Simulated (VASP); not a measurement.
# Mn (Im-3m) in VASP: notebook

The runs below take Mn through single point, relaxation of cell and atoms, with PBEsol.

Everything below comes from runs of VASP 6.6.1. Logs are shortened: lines on timing, memory, paths and dates and some standing lists are left out, and cuts for length are marked.

### Step 1. The cell of the first run

Symmetry: Im-3m, No. 229, cubic system. Conventional cell: a = 2.749 Å, b = 2.749 Å, c = 2.749 Å, α = 90.00°, β = 90.00°, γ = 90.00°. Within 3.1 Å of Mn (site symmetry m-3m) lie 14 Mn at 2.38 to 2.75 Å.

### Step 2. Single point, PBEsol

Contents of INCAR:

```
SYSTEM = Mn
ALGO = Normal ; EDIFF = 1E-7
ENCUT = 520 ; GGA = PS
ISIF = 2 ; ISMEAR = 0
LASPH = .True. ; LCHARG = .False.
LREAL = .False. ; LWAVE = .False.
NBANDS = 12 ; NELM = 80
PREC = Accurate ; SIGMA = 0.1
```

Contents of KPOINTS:

```
k-points
0
Gamma
  10 10 10
  0 0 0
```

Contents of POSCAR:

```
Mn
1.0
   -1.3744709162      1.3744709162      1.3744709162
    1.3744709162     -1.3744709162      1.3744709162
    1.3744709162      1.3744709162     -1.3744709162
Mn
1
Direct
    0.0000000000      0.0000000000      0.0000000000
```

Potentials or basis: VASP PAW PBE potentials, release 64 (Mn_pv).

Started as:

```console
cat potpaw_PBE.64/Mn_pv/POTCAR > POTCAR
mpirun -np 1 vasp_std > vasp.out
```

OUTCAR:

```text
SYSTEM = Mn
   EDIFF = 1E-7
   ENCUT = 520
   GGA = PS
   ISIF = 2
   ISMEAR = 0
   LASPH = .True.
   LREAL = .False.
   NELM = 80
   PREC = Accurate

 ion  position               nearest neighbor table
   1  0.000  0.000  0.000-

  LATTYP: Found a body centered cubic cell.
 ALAT       =     2.7489418324

  Lattice vectors:

 A1 = (  -1.3744709162,   1.3744709162,   1.3744709162)
 A2 = (   1.3744709162,  -1.3744709162,   1.3744709162)
 A3 = (   1.3744709162,   1.3744709162,  -1.3744709162)

Analysis of symmetry for initial positions (statically):
=====================================================================
 Subroutine PRICEL returns:
 Original cell was already a primitive cell.

 Routine SETGRP: Setting up the symmetry group for a
 body centered cubic supercell.

 Subroutine GETGRP returns: Found 48 space group operations
 (whereof 48 operations were pure point group operations)
 out of a pool of 48 trial point group operations.

The static configuration has the point symmetry O_h .

Analysis of symmetry for dynamics (positions and initial velocities):
=====================================================================
 Subroutine PRICEL returns:
 Original cell was already a primitive cell.

 Routine SETGRP: Setting up the symmetry group for a
 body centered cubic supercell.

 Subroutine GETGRP returns: Found 48 space group operations
 (whereof 48 operations were pure point group operations)
 out of a pool of 48 trial point group operations.

The dynamic configuration has the point symmetry O_h .

 Subroutine INISYM returns: Found 48 space group operations
 (whereof 48 operations are pure point group operations),
 and found     1 'primitive' translations

----------------------------------------------------------------------------------------

                                     Primitive cell

  volume of cell :      10.3864

  direct lattice vectors                    reciprocal lattice vectors
    -1.374470916  1.374470916  1.374470916     0.000000000  0.363776340  0.363776340
     1.374470916 -1.374470916  1.374470916     0.363776340  0.000000000  0.363776340
     1.374470916  1.374470916 -1.374470916     0.363776340  0.363776340  0.000000000

  length of vectors
     2.380653460  2.380653460  2.380653460     0.514457434  0.514457434  0.514457434

  position of ions in fractional coordinates (direct lattice)
     0.000000000  0.000000000  0.000000000

  ion indices of the primitive-cell ions
   primitive index   ion index
                 1           1

----------------------------------------------------------------------------------------

 KPOINTS: k-points

Automatic generation of k-mesh.
 Grid dimensions read from file:
 generate k-points for:   10   10   10

 Generating k-lattice:

  Cartesian coordinates                     Fractional coordinates (reciprocal lattice)
     0.000000000  0.036377634  0.036377634     0.100000000  0.000000000  0.000000000
     0.036377634  0.000000000  0.036377634     0.000000000  0.100000000  0.000000000
     0.036377634  0.036377634  0.000000000     0.000000000  0.000000000  0.100000000

  Length of vectors
     0.051445743  0.051445743  0.051445743

  Shift w.r.t. Gamma in fractional coordinates (k-lattice)
     0.000000000  0.000000000  0.000000000

 Subroutine IBZKPT returns following result:
 ===========================================

 Found     47 irreducible k-points:

 Following reciprocal coordinates:
            Coordinates               Weight
  0.000000  0.000000  0.000000      1.000000
  0.100000  0.000000  0.000000     12.000000
  0.200000  0.000000  0.000000     12.000000
  0.300000  0.000000  0.000000     12.000000
  0.400000  0.000000  0.000000     12.000000
  0.500000  0.000000  0.000000      6.000000
[... 16 lines left out ...]
  0.300000  0.300000  0.100000      8.000000
 -0.300000  0.300000  0.100000     24.000000
 [... further k-points ...]
   k-points           NKPTS =     47   k-points in BZ     NKDIM =     47   number of bands    NBANDS=     12
   number of dos      NEDOS =    301   number of ions     NIONS =      1
   total plane-waves  NPLWV =   5832
   dimension x,y,z NGX =    18 NGY =   18 NGZ =   18
   dimension x,y,z NGXF=    36 NGYF=   36 NGZF=   36
   ions per type =               1
   NGX,Y,Z   is equivalent  to a cutoff of  12.57, 12.57, 12.57 a.u.
   NGXF,Y,Z  is equivalent  to a cutoff of  25.14, 25.14, 25.14 a.u.
 SYSTEM =  Mn
   PREC   = accura    normal or accurate (medium, high low for compatibility)
   ISTART =      0    job   : 0-new  1-cont  2-samecut
   ICHARG =      2    charge: 1-file 2-atom 10-const
   ISPIN  =      1    spin polarized calculation?
   LNONCOLLINEAR =      F non collinear calculations
   LSORBIT =      F    spin-orbit coupling
   LASPH  =      T    aspherical Exc in radial PAW
   ENCUT  =  520.0 eV  38.22 Ry    6.18 a.u.   4.43  4.43  4.43*2*pi/ulx,y,z
   NELM   =     80;   NELMIN=  2; NELMDL= -5     # of ELM steps
   EDIFF  = 0.1E-06   stopping-criterion for ELM
   LREAL  =      F    real-space projection
   EDIFFG = 0.1E-05   stopping-criterion for IOM
   NSW    =      0    number of steps for IOM
   IBRION =     -1    ionic relax: 0-MD 1-quasi-New 2-CG
   NFREE  =      0    steps in history (QN), initial steepest desc. (CG)
   ISIF   =      2    stress and relaxation
   ISYM   =      2    0-nonsym 1-usesym 2-fastsym
   POTIM  = 0.5000    time-step for ionic-motion
   TEBEG  =    0.0;   TEEND  =   0.0 temperature during run
   PSTRESS=    0.0 pullay stress
   NELECT =      13.0000    total number of electrons
   NUPDOWN=      -1.0000    fix difference up-down
   EMIN   =  10.00;   EMAX   =-10.00  energy-range for DOS
   EFERMI =   0.00;   METHOD = LEGACY
   ISMEAR =     0;   SIGMA  =   0.10  broadening in eV -4-tet -1-fermi 0-gaus
   EFERMI_NEDOS =   21; number of points for ismear=-14 and -15
   IALGO  =     38    algorithm
   IMIX   =      4    mixing-type and parameters
     AMIX     =   0.40;   BMIX     =  1.00
     AMIX_MAG =   1.60;   BMIX_MAG =  1.00
  volume/ion in A,a.u.               =      10.39        70.09
  Fermi-wavevector in a.u.,A,eV,Ry     =   1.764278  3.334002 42.350548  3.112678
  Thomas-Fermi vector in A             =   2.832288
   LORBIT       =      0    0 simple, 1 ext, 2 COOP (PROOUT), +10 PAW based schemes
   GGA     = PS    functional components
   LHFCALC =     F    Hartree Fock is set to
   AEXX    =    0.0000 exact exchange contribution
   IVDW    =     0    specifies the selected vdW correction
   LEPSILON=     F    determine dielectric tensor
   LRPA    =     F    only Hartree local field effects (RPA)
 non-spin polarized calculation
 Gauss-broadening in eV      SIGMA  =   0.10
  energy-cutoff  :      520.00
  volume of cell :       10.39
 maximum number of plane-waves:       321
 NGX is ok and might be reduce to    18
   NGX =  9   NGY =  9   NGZ =  9

 number of electron      12.9999978 magnetization

 Free energy of the ion-electron system (eV)
  ---------------------------------------------------
  ext. energy  EPLUGINS =         0.00000000
  ---------------------------------------------------
  free energy    TOTEN  =        -9.59081395 eV

  energy without entropy =       -9.57897955  energy(sigma->0) =       -9.58489675

 E-fermi :  11.1846     XC(G=0): -14.4021

 val. band max:       11.1805183358   @ k =  -0.3000   0.5000   0.1000
 cond. band min:      11.1889220080   @ k =  -0.4000   0.4000   0.1000
 fundamental gap:      0.0084036722
 Fermi energy:        11.1846359107

 k-point     1 :       0.0000    0.0000    0.0000
  band No.  band energies     occupation
      1     -36.6641      2.00000
      2     -36.6641      2.00000
      3     -36.6641      2.00000
      4       2.3410      2.00000
      5       9.5129      2.00000
      6       9.5129      2.00000
      7       9.5129      2.00000
      8      11.5121      0.00000
      9      11.5121      0.00000
     10      35.1850      0.00000
     11      35.1850      0.00000
     12      35.1850      0.00000

 k-point     2 :       0.1000    0.0000    0.0000
  band No.  band energies     occupation
      1     -36.7494      2.00000
      2     -36.6905      2.00000
      3     -36.6645      2.00000
      4       2.7973      2.00000
      5       9.3508      2.00000
      6       9.4806      2.00000
      7       9.8083      2.00000
      8      11.3504      0.01904
      9      11.5252      0.00000
     10      33.8721      0.00000
     11      34.9167      0.00000
     12      35.4193      0.00000

 k-point     3 :       0.2000    0.0000    0.0000
  band No.  band energies     occupation
      1     -36.9695      2.00000
      2     -36.7596      2.00000
      3     -36.6656      2.00000
      4       4.0295      2.00000
      5       8.9439      2.00000
      6       9.3034      2.00000
      7      10.6275      2.00000
      8      11.1731      1.12910
      9      11.5759      0.00000
     10      30.6041      0.00000
     11      33.5078      0.00000
     12      35.9587      0.00000

 k-point     4 :       0.3000    0.0000    0.0000
  band No.  band energies     occupation
      1     -37.2353      2.00000
      2     -36.8443      2.00000
      3     -36.6671      2.00000
      4       5.4400      2.00000
      5       8.4720      2.00000
      6       9.3723      2.00000
      7      11.2888      0.14077
      8      11.6734      0.00000
      9      11.7547      0.00000
     10      26.4858      0.00000
     11      31.4813      0.00000
     12      36.4960      0.00000

 k-point     5 :       0.4000    0.0000    0.0000
  band No.  band energies     occupation
      1     -37.4457      2.00000
      2     -36.9122      2.00000
      3     -36.6684      2.00000
      4       5.9801      2.00000
      5       8.1120      2.00000
      6      10.6635      2.00000
      7      11.5182      0.00000
      8      11.7830      0.00000
      9      12.7951      0.00000
     10      22.6766      0.00000
     11      29.9454      0.00000
     12      34.2533      0.00000

 k-point     6 :       0.5000    0.0000    0.0000
  band No.  band energies     occupation
      1     -37.5249      2.00000
      2     -36.9380      2.00000
      3     -36.6689      2.00000
      4       5.9908      2.00000
      5       7.9791      2.00000
      6      11.5220      0.00000
      7      11.8329      0.00000
      8      11.8693      0.00000
      9      13.2337      0.00000
     10      20.8480      0.00000
     11      29.3873      0.00000
     12      33.3566      0.00000

 k-point     7 :       0.1000    0.1000    0.0000
  band No.  band energies     occupation
      1     -36.9005      2.00000
      2     -36.7204      2.00000
      3     -36.6848      2.00000
      4       3.6509      2.00000
      5       9.1476      2.00000
      6       9.2357      2.00000
      7      10.4251      2.00000
      8      11.1271      1.58437
      9      11.6064      0.00000
     10      32.0651      0.00000
     11      33.3266      0.00000
     12      36.0775      0.00000

 k-point     8 :       0.2000    0.1000   -0.0000
  band No.  band energies     occupation
      1     -37.1284      2.00000
      2     -36.8040      2.00000
      3     -36.6942      2.00000
      4       5.0663      2.00000
      5       8.7080      2.00000
      6       8.9763      2.00000
      7      11.0660      1.90650
      8      11.5010      0.00001
      9      11.7592      0.00000
     10      28.6750      0.00000
     11      31.1968      0.00000
     12      36.0611      0.00000
[... 166 lines left out ...]
 k-point    20 :       0.2000    0.2000    0.1000
  band No.  band energies     occupation
      1     -37.3491      2.00000
      2     -36.9237      2.00000
      3     -36.7975      2.00000
      4       7.2711      2.00000
      5       8.0409      2.00000
      6       8.3494      2.00000
      7      11.5826      0.00000
      8      11.8079      0.00000
      9      14.8781      0.00000
     10      24.8961      0.00000
     11      25.7817      0.00000
     12      29.1394      0.00000

 k-point    21 :       0.3000    0.2000    0.1000
  band No.  band energies     occupation
      1     -37.3446      2.00000
      2     -37.0451      2.00000
      3     -36.8181      2.00000
      4       7.3307      2.00000
      5       7.9360      2.00000
      6       8.9709      2.00000
      7      11.7074      0.00000
      8      11.8796      0.00000
      9      17.0631      0.00000
     10      21.6665      0.00000
     11      24.6199      0.00000
     12      28.1654      0.00000

 k-point    22 :      -0.2000    0.2000    0.1000
  band No.  band energies     occupation
      1     -36.9704      2.00000
      2     -36.7878      2.00000
      3     -36.7316      2.00000
      4       4.4206      2.00000
      5       9.2123      2.00000
      6       9.3704      2.00000
      7      10.5474      2.00000
      8      10.5645      2.00000
      9      11.9163      0.00000
     10      30.7150      0.00000
     11      33.3070      0.00000
     12      34.7108      0.00000

 k-point    23 :       0.3000    0.3000    0.1000
  band No.  band energies     occupation
      1     -37.2049      2.00000
      2     -37.2049      2.00000
      3     -36.8443      2.00000
      4       7.5276      2.00000
      5       8.3944      2.00000
      6       8.3944      2.00000
      7      11.8313      0.00000
      8      11.8313      0.00000
      9      19.8966      0.00000
     10      19.8966      0.00000
     11      22.6358      0.00000
     12      27.8107      0.00000

 k-point    24 :      -0.3000    0.3000    0.1000
  band No.  band energies     occupation
      1     -37.2231      2.00000
      2     -36.8739      2.00000
      3     -36.7300      2.00000
      4       5.7754      2.00000
      5       8.7798      2.00000
      6       9.0938      2.00000
      7      10.8415      2.00000
      8      11.6849      0.00000
      9      12.1780      0.00000
     10      26.7629      0.00000
     11      31.2836      0.00000
     12      33.3724      0.00000

 [... further k-points ...]
[... 5 lines left out ...]
  --------------------------------------------------------------------------------------
  -------------------------------------------------------------------------------------
  Total       -0.0020957     -0.0020957     -0.0020957     -0.0000000      0.0000000     -0.0000000
  in kB       -0.3232800     -0.3232800     -0.3232800     -0.0000000      0.0000000     -0.0000000
  external PRESSURE =      -0.3232800 kB  Pullay stress =       0.0000000 kB

 VOLUME and BASIS-vectors are now :
 -----------------------------------------------------------------------------
  energy-cutoff  :      520.00
  volume of cell :       10.39
      direct lattice vectors                 reciprocal lattice vectors
    -1.374470916  1.374470916  1.374470916     0.000000000  0.363776340  0.363776340
     1.374470916 -1.374470916  1.374470916     0.363776340  0.000000000  0.363776340
     1.374470916  1.374470916 -1.374470916     0.363776340  0.363776340  0.000000000

 POSITION                                       TOTAL-FORCE (eV/Angst)
 -----------------------------------------------------------------------------------
      0.00000      0.00000      0.00000         0.000000     -0.000000      0.000000
 -----------------------------------------------------------------------------------
    total drift:                                0.000000      0.000000      0.000000

  FREE ENERGIE OF THE ION-ELECTRON SYSTEM (eV)
  ---------------------------------------------------
  free  energy   TOTEN  =        -9.5908139511 eV

  energy  without entropy=       -9.5789795498  energy(sigma->0) =       -9.58489675
```

Run time: 6.5 s. Hardware: 1 thread of Intel Xeon 8259CL, shared host; peak memory 0.12 GiB.

Results:

```yaml
Free_energy: -9.5908 eV
Pressure: 0.0 GPa
```

Caveat: the PAW data sets were made with another functional, which shifts forces and pressure a little; the run has no spin polarisation.

[end of part 1 of 2]
